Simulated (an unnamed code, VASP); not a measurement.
Two plane-wave programs on MoS2

The input INCAR:

```
ALGO     = Normal         # electronic algorithm
DIPOL    = 0.5 0.5 0.431
EDIFF    = 1E-6           # SCF threshold, eV
ENCUT    = 400            # plane-wave cutoff, eV
GGA      = PS             # functional
GGA_COMPAT= F            
IDIPOL   = 3            
ISIF     = 2              # what is computed and relaxed
ISMEAR   = 0              # smearing method
LASPH    = T              # aspherical terms in the spheres
LCHARG   = F              # write CHGCAR
LDIPOL   = T            
LMAXMIX  = 4              # l up to which the mixer works
LORBIT   = 11             # projections on sites
LORBMOM  = T            
LREAL    = F              # projectors in reciprocal space
LSORBIT  = T              # spin-orbit coupling
LWAVE    = F              # write WAVECAR
MAGMOM   = 0 0 0 0 0 0 0 0 0 # initial moments
NBANDS   = 39             # bands
NELM     = 200            # most SCF steps
NELMDL   = -8           
PREC     = Accurate       # precision mode
SIGMA    = 0.04           # smearing width, eV
```

File KPOINTS:

```
k-points
0
Gamma
  12 12 1
```

The input POSCAR:

```
MoS2
1.0
    3.1477925261      0.0000000000      0.0000000000
   -1.5738962631      2.7260682935      0.0000000000
    0.0000000000      0.0000000000     21.3200000000
S Mo
2 1
Direct
    0.6666666667      0.3333333333      0.3577494633
    0.6666666667      0.3333333333      0.5033993876
    0.3333333333      0.6666666667      0.4306157109
```

Input for the unnamed code:

```yaml
crystal:
  lattice:
    - [3.1477925261, 0.0, 0.0]
    - [-1.5738962631, 2.7260682935, 0.0]
    - [0.0, 0.0, 21.32]
  atoms:
    - { symbol: S, position: [0.6666666667, 0.3333333333, 0.3577494633] }
    - { symbol: Mo, position: [0.3333333333, 0.6666666667, 0.4306157109] }
    - { symbol: S, position: [0.6666666667, 0.3333333333, 0.5033993876] }
basis:
  ecutwfc: 420
kpoints:
  mp_grid: { grid: [12, 12, 1] }
hamiltonian:
  xc: pbesol
  pseudopotentials: { kind: paw_fr, paw: { folder: soft_1 } }
scf:
  occupations: { method: gaussian, width: 0.04 }
  n_extra_bands: 14
  max_iter: 160
output:
  forces: true
  eigenvalues: true
  write_density: true
  write_potential: true
  elf: true
  volumetric_format: npy
magnetization:
  noncollinear: true
  spin_orbit: true
efield:
  axis: 3
  dipole_correction: true
```

Alike in both runs: task single point; functional PBEsol; k mesh 12 × 12 × 1; occupations gaussian, width 0.04 eV; non-collinear spin, spin-orbit coupling.

|  | VASP | unnamed code |
| --- | --- | --- |
| version | VASP 6.6.1 | unnamed code |
| potentials or method | VASP PAW PBE potentials, release 64 (S, Mo_sv) | plane waves, PAW |
| plane-wave cutoff (eV) | 400 | 420 |
| valence electrons in the cell | 26 | 26 |

```tsv
	VASP	unnamed code	unnamed code less VASP
rms of the force components (eV/Å)	0.035	0.033	-0.0018
```

VASP's potentials were made for PBE, not for PBEsol, and the unnamed code warns of the same on its side. The unnamed code's warnings: xc potential rough in thin density.

Cost of the runs:

- unnamed code: 20 s of wall time on 2 threads of an Intel Xeon Platinum 8375C (Ice Lake), started by `dft run input.yaml --threads 2 --pin off --max-ram 5120MiB --backend cpu --events-out ev --progress --plain --runs-dir out`.

Each time is that of a single run on a shared host, so it is rough. A run may also have computed things that aren't shown. The unnamed code was a development build. These times show the scale of the cost.
